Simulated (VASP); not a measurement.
# TaAs (I4_1md) in VASP: single point with LDA

Aim: the single point of TaAs with LDA.

Program: VASP 6.6.1. These are calculated values, not measurements. Logs are shortened: lines on timing, memory, paths and dates and some standing lists are left out, and cuts for length are marked.

## (1) The cell of the first run

The structure is tetragonal, space group I4_1md (No. 109). The conventional cell has a = 3.444 Å, b = 3.444 Å, c = 11.736 Å, α = 90.00°, β = 90.00°, γ = 90.00°. Within 3.5 Å of Ta (site symmetry 2mm) lie 6 As at 2.61 to 2.62 Å and 8 Ta at 3.40 to 3.44 Å. As (site symmetry 2mm) has 6 Ta at 2.61 to 2.62 Å and 8 As at 3.40 to 3.44 Å within 3.5 Å.

## (2) Single point, LDA

Input file INCAR:

```
SYSTEM = TaAs
PREC = Accurate
ENCUT = 500
EDIFF = 1E-6
ISMEAR = 0
SIGMA = 0.02
LREAL = .False.
LASPH = .True.
NELM = 120
ALGO = Normal
ISIF = 2
LWAVE = .False.
LCHARG = .True.
GGA = CA
LELF = .True.
LVHAR = .True.
NBANDS = 24
GGA_COMPAT = .False.
```

Input file KPOINTS:

```
regular mesh
0
Gamma
  12 12 12
  0 0 0
```

Input file POSCAR:

```
TaAs
1.0
   -1.7218133622      1.7218133622      5.8679415361
    1.7218133622     -1.7218133622      5.8679415361
    1.7218133622      1.7218133622     -5.8679415361
Ta As
2 2
Direct
    0.5000294011      1.0000294011      0.5000000000
    0.7500294011      0.7500294011      0.0000000000
    0.0825700189      0.5825700189      0.5000000000
    0.3325700189      0.3325700189      0.0000000000
```

Potentials or basis: VASP PAW LDA potentials, release 64 (Ta_pv, As).

On the command line:

```console
cat potpaw_LDA.64/Ta_pv/POTCAR potpaw_LDA.64/As/POTCAR > POTCAR
mpirun -np 1 vasp_std > vasp.out
```

OUTCAR:

```text
SYSTEM = TaAs
   PREC = Accurate
   ENCUT = 500
   EDIFF = 1E-6
   ISMEAR = 0
   LREAL = .False.
   LASPH = .True.
   NELM = 120
   ISIF = 2
   GGA = CA

 ion  position               nearest neighbor table
   1  0.500  0.000  0.500-   4 2.61   4 2.61   3 2.62   3 2.62   3 2.62   3 2.62   2 3.40   2 3.40
                             2 3.40   2 3.40
   2  0.750  0.750  0.000-   3 2.61   3 2.61   4 2.62   4 2.62   4 2.62   4 2.62   1 3.40   1 3.40
                             1 3.40   1 3.40
   3  0.083  0.583  0.500-   2 2.61   2 2.61   1 2.62   1 2.62   1 2.62   1 2.62
   4  0.333  0.333  0.000-   1 2.61   1 2.61   2 2.62   2 2.62   2 2.62   2 2.62

  LATTYP: Found a body centered tetragonal cell.
 ALAT       =     3.4436267244
 C/A-ratio  =     3.4080009279

  Lattice vectors:

 A1 = (  -1.7218133622,   1.7218133622,   5.8679415361)
 A2 = (   1.7218133622,  -1.7218133622,   5.8679415361)
 A3 = (   1.7218133622,   1.7218133622,  -5.8679415361)

Analysis of symmetry for initial positions (statically):
=====================================================================
 Subroutine PRICEL returns:
 Original cell was already a primitive cell.

 Routine SETGRP: Setting up the symmetry group for a
 body centered tetragonal supercell.

 Subroutine GETGRP returns: Found  8 space group operations
 (whereof  4 operations were pure point group operations)
 out of a pool of 16 trial point group operations.

The static configuration has the point symmetry C_2v.
 The point group associated with its full space group is C_4v.

Analysis of symmetry for dynamics (positions and initial velocities):
=====================================================================
 Subroutine PRICEL returns:
 Original cell was already a primitive cell.

 Routine SETGRP: Setting up the symmetry group for a
 body centered tetragonal supercell.

 Subroutine GETGRP returns: Found  8 space group operations
 (whereof  4 operations were pure point group operations)
 out of a pool of 16 trial point group operations.

The dynamic configuration has the point symmetry C_2v.
 The point group associated with its full space group is C_4v.

 Subroutine INISYM returns: Found  8 space group operations
 (whereof  4 operations are pure point group operations),
 and found     1 'primitive' translations

----------------------------------------------------------------------------------------

                                     Primitive cell

  volume of cell :      69.5854

  direct lattice vectors                    reciprocal lattice vectors
    -1.721813362  1.721813362  5.867941536     0.000000000  0.290391520  0.085208756
     1.721813362 -1.721813362  5.867941536     0.290391520  0.000000000  0.085208756
     1.721813362  1.721813362 -5.867941536     0.290391520  0.290391520  0.000000000

  length of vectors
     6.353111079  6.353111079  6.353111079     0.302634709  0.302634709  0.410675626

  position of ions in fractional coordinates (direct lattice)
     0.500029401  0.000029401  0.500000000
     0.750029401  0.750029401  0.000000000
     0.082570019  0.582570019  0.500000000
     0.332570019  0.332570019  0.000000000

  ion indices of the primitive-cell ions
   primitive index   ion index
                 1           1
                 2           2
                 3           3
                 4           4

----------------------------------------------------------------------------------------

 KPOINTS: regular mesh

Automatic generation of k-mesh.
 Grid dimensions read from file:
 generate k-points for:   12   12   12

 Generating k-lattice:

  Cartesian coordinates                     Fractional coordinates (reciprocal lattice)
     0.000000000  0.024199293  0.007100730     0.083333333  0.000000000  0.000000000
     0.024199293  0.000000000  0.007100730     0.000000000  0.083333333  0.000000000
     0.024199293  0.024199293  0.000000000     0.000000000  0.000000000  0.083333333

  Length of vectors
     0.025219559  0.025219559  0.034222969

  Shift w.r.t. Gamma in fractional coordinates (k-lattice)
     0.000000000  0.000000000  0.000000000

 Subroutine IBZKPT returns following result:
 ===========================================

 Found    163 irreducible k-points:

 Following reciprocal coordinates:
            Coordinates               Weight
  0.000000  0.000000  0.000000      1.000000
  0.083333 -0.000000  0.000000      8.000000
  0.166667  0.000000 -0.000000      8.000000
  0.250000  0.000000  0.000000      8.000000
  0.333333  0.000000 -0.000000      8.000000
  0.416667  0.000000  0.000000      8.000000
[... 16 lines left out ...]
  0.500000  0.166667 -0.000000     16.000000
 -0.416667  0.166667  0.000000     16.000000
 [... further k-points ...]
   k-points           NKPTS =    163   k-points in BZ     NKDIM =    163   number of bands    NBANDS=     24
   number of dos      NEDOS =    301   number of ions     NIONS =      4
   total plane-waves  NPLWV = 110592
   dimension x,y,z NGX =    48 NGY =   48 NGZ =   48
   dimension x,y,z NGXF=    96 NGYF=   96 NGZF=   96
   ions per type =               2   2
   NGX,Y,Z   is equivalent  to a cutoff of  12.56, 12.56, 12.56 a.u.
   NGXF,Y,Z  is equivalent  to a cutoff of  25.12, 25.12, 25.12 a.u.
 SYSTEM =  TaAs
   PREC   = accura    normal or accurate (medium, high low for compatibility)
   ISTART =      0    job   : 0-new  1-cont  2-samecut
   ICHARG =      2    charge: 1-file 2-atom 10-const
   ISPIN  =      1    spin polarized calculation?
   LNONCOLLINEAR =      F non collinear calculations
   LSORBIT =      F    spin-orbit coupling
   LASPH  =      T    aspherical Exc in radial PAW
   ENCUT  =  500.0 eV  36.75 Ry    6.06 a.u.  11.58 11.58 11.58*2*pi/ulx,y,z
   NELM   =    120;   NELMIN=  2; NELMDL= -5     # of ELM steps
   EDIFF  = 0.1E-05   stopping-criterion for ELM
   LREAL  =      F    real-space projection
   EDIFFG = 0.1E-04   stopping-criterion for IOM
   NSW    =      0    number of steps for IOM
   IBRION =     -1    ionic relax: 0-MD 1-quasi-New 2-CG
   NFREE  =      0    steps in history (QN), initial steepest desc. (CG)
   ISIF   =      2    stress and relaxation
   ISYM   =      2    0-nonsym 1-usesym 2-fastsym
   POTIM  = 0.5000    time-step for ionic-motion
   TEBEG  =    0.0;   TEEND  =   0.0 temperature during run
   PSTRESS=    0.0 pullay stress
   NELECT =      32.0000    total number of electrons
   NUPDOWN=      -1.0000    fix difference up-down
   EMIN   =  10.00;   EMAX   =-10.00  energy-range for DOS
   EFERMI =   0.00;   METHOD = LEGACY
   ISMEAR =     0;   SIGMA  =   0.02  broadening in eV -4-tet -1-fermi 0-gaus
   EFERMI_NEDOS =   21; number of points for ismear=-14 and -15
   IALGO  =     38    algorithm
   IMIX   =      4    mixing-type and parameters
     AMIX     =   0.40;   BMIX     =  1.00
     AMIX_MAG =   1.60;   BMIX_MAG =  1.00
  volume/ion in A,a.u.               =      17.40       117.40
  Fermi-wavevector in a.u.,A,eV,Ry     =   1.263627  2.387909 21.725142  1.596753
  Thomas-Fermi vector in A             =   2.396974
   LORBIT       =      0    0 simple, 1 ext, 2 COOP (PROOUT), +10 PAW based schemes
   GGA     = CA    functional components
   LHFCALC =     F    Hartree Fock is set to
   AEXX    =    0.0000 exact exchange contribution
   IVDW    =     0    specifies the selected vdW correction
   LEPSILON=     F    determine dielectric tensor
   LRPA    =     F    only Hartree local field effects (RPA)
 non-spin polarized calculation
 Gauss-broadening in eV      SIGMA  =   0.02
  energy-cutoff  :      500.00
  volume of cell :       69.59
 maximum number of plane-waves:      1787
 NGX is ok and might be reduce to    48

 number of electron      32.0000002 magnetization

 Free energy of the ion-electron system (eV)
  ---------------------------------------------------
  ext. energy  EPLUGINS =         0.00000000
  ---------------------------------------------------
  free energy    TOTEN  =       -38.90014224 eV

  energy without entropy =      -38.90001197  energy(sigma->0) =      -38.90007710

 E-fermi :   6.9428     XC(G=0): -12.0573

 val. band max:        6.9250731477   @ k =  -0.3333   0.4167   0.3333
 cond. band min:       6.9473324738   @ k =  -0.0833   0.5000   0.0833
 fundamental gap:      0.0222593262
 Fermi energy:         6.9427693251

 k-point     1 :       0.0000    0.0000    0.0000
  band No.  band energies     occupation
      1     -27.8601      2.00000
      2     -27.8174      2.00000
      3     -27.8174      2.00000
      4     -27.6645      2.00000
      5     -27.6645      2.00000
      6     -27.6184      2.00000
[... 16 lines left out ...]
     23      11.0164      0.00000
     24      11.0171      0.00000

 k-point     2 :       0.0833   -0.0000    0.0000
  band No.  band energies     occupation
      1     -27.8577      2.00000
      2     -27.8270      2.00000
      3     -27.8164      2.00000
      4     -27.6754      2.00000
      5     -27.6633      2.00000
      6     -27.6194      2.00000
[... 16 lines left out ...]
     23      10.6685      0.00000
     24      11.3456      0.00000

 k-point     3 :       0.1667    0.0000   -0.0000
  band No.  band energies     occupation
      1     -27.8687      2.00000
      2     -27.8352      2.00000
      3     -27.8136      2.00000
      4     -27.7036      2.00000
      5     -27.6599      2.00000
      6     -27.6234      2.00000
[... 16 lines left out ...]
     23      11.0694      0.00000
     24      12.1070      0.00000
[... 514 lines left out ...]
 k-point    23 :       0.5000    0.1667   -0.0000
  band No.  band energies     occupation
      1     -27.9840      2.00000
      2     -27.8467      2.00000
      3     -27.8183      2.00000
      4     -27.7513      2.00000
      5     -27.6854      2.00000
      6     -27.6530      2.00000
[... 16 lines left out ...]
     23      11.1698      0.00000
     24      12.6273      0.00000

 k-point    24 :      -0.4167    0.1667    0.0000
  band No.  band energies     occupation
      1     -27.9728      2.00000
      2     -27.8474      2.00000
      3     -27.8113      2.00000
      4     -27.7620      2.00000
      5     -27.6858      2.00000
      6     -27.6439      2.00000
[... 16 lines left out ...]
     23      11.2013      0.00000
     24      13.1399      0.00000

 [... further k-points ...]

------------------------ aborting loop because EDIFF is reached ----------------------------------------

  FORCE on cell =-STRESS in cart. coord.  units (eV):
  Direction    XX          YY          ZZ          XY          YZ          ZX
  --------------------------------------------------------------------------------------
  -------------------------------------------------------------------------------------
  Total       -2.8357865     -2.8357865     -2.9097313      0.0000000      0.0000000      0.0000000
  in kB      -65.2929350    -65.2929350    -66.9954879      0.0000000      0.0000000      0.0000000
  external PRESSURE =     -65.8604526 kB  Pullay stress =       0.0000000 kB

 VOLUME and BASIS-vectors are now :
 -----------------------------------------------------------------------------
  energy-cutoff  :      500.00
  volume of cell :       69.59
      direct lattice vectors                 reciprocal lattice vectors
    -1.721813362  1.721813362  5.867941536     0.000000000  0.290391520  0.085208756
     1.721813362 -1.721813362  5.867941536     0.290391520  0.000000000  0.085208756
     1.721813362  1.721813362 -5.867941536     0.290391520  0.290391520  0.000000000

 POSITION                                       TOTAL-FORCE (eV/Angst)
 -----------------------------------------------------------------------------------
      0.00000      1.72181      0.00035         0.000000      0.000000      0.004275
      0.00000      0.00000      8.80226        -0.000000     -0.000000      0.004275
      1.72181      0.00000      0.96903        -0.000000     -0.000000     -0.004275
      0.00000      0.00000      3.90300         0.000000      0.000000     -0.004275
 -----------------------------------------------------------------------------------
    total drift:                                0.000000      0.000000      0.000186

  FREE ENERGIE OF THE ION-ELECTRON SYSTEM (eV)
  ---------------------------------------------------
  free  energy   TOTEN  =       -38.9001422379 eV

  energy  without entropy=      -38.9000119696  energy(sigma->0) =      -38.90007710
```

Run time: 8.9 min. Hardware: 1 thread of Intel Xeon 8481C, shared host; peak memory 0.42 GiB.

What came out:

| Quantity | Value |
| --- | --- |
| Free energy | -38.9001 eV |
| Pressure | -6.6 GPa |
| Largest force | 0.004 eV/Å |
| Band gap on the k mesh | zero (bands 16 and 17 overlap by 0.05 eV) |

Forces on the atoms (eV/Å):
```
Ta   0.000  0.000  0.004
Ta   0.000  0.000  0.004
As   0.000  0.000 -0.004
As   0.000  0.000 -0.004
```

Levels at points of the mesh, in eV from the Fermi level:
| k point | band 13 | band 14 | band 15 | band 16 | band 17 | band 18 | band 19 | band 20 |
| --- | --- | --- | --- | --- | --- | --- | --- | --- |
| (0.00, 0.00, 0.00) | -2.34 | -1.96 | -1.62 | -1.62 | 0.88 | 1.53 | 2.31 | 3.08 |
| (0.50, 0.00, 0.00) | -2.44 | -2.28 | -1.59 | -0.28 | 0.10 | 1.34 | 2.21 | 2.41 |
| (0.50, 0.50, 0.00) | -3.18 | -3.18 | -1.07 | -1.07 | 2.76 | 2.76 | 3.02 | 3.02 |
| (0.50, 0.50, 0.50) | -2.79 | -2.79 | -0.88 | -0.88 | 1.19 | 1.19 | 2.24 | 2.24 |

Caveat: the cell stands under tension; spin-orbit coupling is left out, which moves the levels of the heavy elements.

The gap in the log of VASP goes by the Fermi energy; the results here count the filled bands.